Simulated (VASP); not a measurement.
Write the native input for VASP 6.6.1 that does the following.

```
Task                   : single point
Functional             : r2SCAN
Potentials or basis    : VASP PAW PBE potentials, release 64 (Ir, B, Rh_pv)
Cutoff                 : 520 eV
k mesh                 : 6 × 6 × 6
Occupations            : methfessel-paxton, width 0.1901 eV
Spin                   : no spin polarisation
Dipole correction      : no
Further INCAR settings : ALGO = Normal; EDIFF = 1e-06; NBANDS = 28
```

Crystal: B2Ir2Rh.

```
Ir B Rh
1.0
     0.00000    2.81945    0.00000
     2.81945    0.00000    0.00000
     1.40972    1.40972   -7.09604
Ir B Rh
2 2 1
Cartesian
  1.4097 1.4097 -1.9581
  2.8194 2.8194 -5.1379
  1.4097 2.8194 -3.5480
  2.8194 1.4097 -3.5480
  0.0000 0.0000 0.0000
```

The input as run:

POSCAR

```
B2Ir2Rh
1.0
    0.0000000000      2.8194455075     -0.0000001136
    2.8194455075      0.0000000000     -0.0000001136
    1.4097224678      1.4097224678     -7.0960414031
Ir B Rh
2 2 1
Direct
    0.3620253349      0.3620253349      0.2759493302
    0.6379746651      0.6379746651      0.7240506698
    0.7500000000      0.2500000000      0.5000000000
    0.2500000000      0.7500000000      0.5000000000
    0.0000000000      0.0000000000      0.0000000000
```

INCAR.step1

```
PREC = Accurate
ENCUT = 520
ISMEAR = 1
SIGMA = 0.1901
LREAL = F
LASPH = T
NELM = 100
NBANDS = 28
GGA = PE
ALGO = Normal
EDIFF = 1E-4
LWAVE = T
LCHARG = F
```

INCAR.step2

```
PREC = Accurate
ENCUT = 520
EDIFF = 1E-6
ISMEAR = 1
SIGMA = 0.1901
LREAL = F
LASPH = T
NELM = 100
ALGO = Normal
ISIF = 2
LWAVE = F
LCHARG = F
METAGGA = R2SCAN
LMIXTAU = T
NBANDS = 28
ISTART = 1
```

KPOINTS

```
regular mesh
0
Gamma
  6 6 6
```

Potentials or basis: VASP PAW PBE potentials, release 64 (Ir, B, Rh_pv).

Command:

```bash
$ cat potpaw_PBE.64/Ir/POTCAR potpaw_PBE.64/B/POTCAR potpaw_PBE.64/Rh_pv/POTCAR > POTCAR
$ cp INCAR.step1 INCAR
$ mpirun -np 1 vasp_std > vasp.out
$ cp INCAR.step2 INCAR
$ mpirun -np 1 vasp_std > vasp.out
```

Results of the run:

| Quantity | Value |
| --- | --- |
| Pressure | 2.2 GPa |
| Largest force | 0.153 eV/Å |
| Band gap on the k mesh | zero (an odd number of electrons rules out a gap without spin polarisation) |

Caveat: the k points lie up to 0.38 Å⁻¹ apart, too coarse for converged energies and pressures of a metal; the PAW data sets were made with another functional, which shifts forces and pressure a little; spin-orbit coupling is left out, which moves the levels of the heavy elements.

It took 2.5 min on 1 thread of Intel(R) Xeon(R) Platinum 8488C (Sapphire Rapids), on a shared host, peak memory 0.21 GiB.
